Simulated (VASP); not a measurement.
Input of a VASP 6.6.1 run:

File INCAR:

```
SYSTEM = Li4Nb4O11
PREC = Accurate
ENCUT = 520
EDIFF = 1E-6
ISMEAR = 0
SIGMA = 0.05
LREAL = Auto
LASPH = .True.
NELM = 100
ALGO = Normal
ISIF = 2
LWAVE = .False.
LCHARG = .False.
GGA = PE
NELECT = 128.0
NBANDS = 80
```

File KPOINTS:

```
regular mesh
0
Gamma
  4 4 4
  0 0 0
```

POSCAR

```
Li4Nb4O11
1.0
    5.2231019317      0.0000000000      0.0000000000
    0.0000000000      3.0155593063     -4.5984613597
    0.0000000000      6.0311186126      4.5984613597
Li Nb O
4 4 11
Direct
    0.0000000000      0.5000000000      0.2500000000
    0.5000000000      0.0000000000      0.7500000000
    0.0000000000      0.5000000000      0.7500000000
    0.5000000000      0.0000000000      0.2500000000
    0.5000000000      0.5000000000      0.5000000000
    0.0000000000      0.0000000000      0.0000000000
    0.0000000000      0.0000000000      0.5000000000
    0.5000000000      0.5000000000      0.0000000000
    0.8803293659      0.0000000000      0.2500000000
    0.3803293659      0.5000000000      0.7500000000
    0.8098353170      0.6901646830      0.9401646830
    0.8098353170      0.3098353170      0.5598353170
    0.3098353170      0.8098353170      0.0598353170
    0.1196706341      0.0000000000      0.7500000000
    0.6196706341      0.5000000000      0.2500000000
    0.6901646830      0.8098353170      0.5598353170
    0.1901646830      0.3098353170      0.0598353170
    0.2405486683      0.6135556056      0.4401646830
    0.6901646830      0.1901646830      0.9401646830
```

Potentials or basis: VASP PAW PBE potentials, release 64 (Li_sv, Nb_sv, O).

Launch:

```console
$ cat potpaw_PBE.64/Li_sv/POTCAR potpaw_PBE.64/Nb_sv/POTCAR potpaw_PBE.64/O/POTCAR > POTCAR
$ mpirun -np 1 vasp_std > vasp.out
```

**Question.** Predict the largest force.

**Answer.** 15.938 eV/Å.

Forces in eV/Å, atoms in the order of the input:
```
Li   -0.347  -0.661  -0.446
Li    0.288   0.692   0.570
Li   -0.012   0.471   0.341
Li    0.652  -1.311  -0.486
Nb   12.145   2.520   3.969
Nb   -0.284  -0.273  -0.188
Nb   -5.884   1.721   1.287
Nb    0.329  -0.186  -0.030
O     1.211   2.021   1.647
O     0.008  -1.117  -0.026
O     0.064   0.240  -0.287
O     3.242  -2.598   2.847
O    -0.154   0.434   0.015
O     0.388  -2.641  -1.875
O     0.280   0.209   1.153
O     1.689   0.264  -1.320
O    -0.065   0.039   0.450
O   -13.871   0.197  -7.848
O     0.320  -0.021   0.227
```

Caveat: the cell carries a net charge on a neutralising background, which shifts energy and pressure; the cell differs from its parent crystal (atoms taken out, atom 18 moved -0.125 of the way to it and +0.350 Å across, host rigid).

The PBE single point behind this (19 atoms in its input) took 20 min on one MPI rank of Intel Xeon (Emerald Rapids). The machine was shared, so the time is rough.
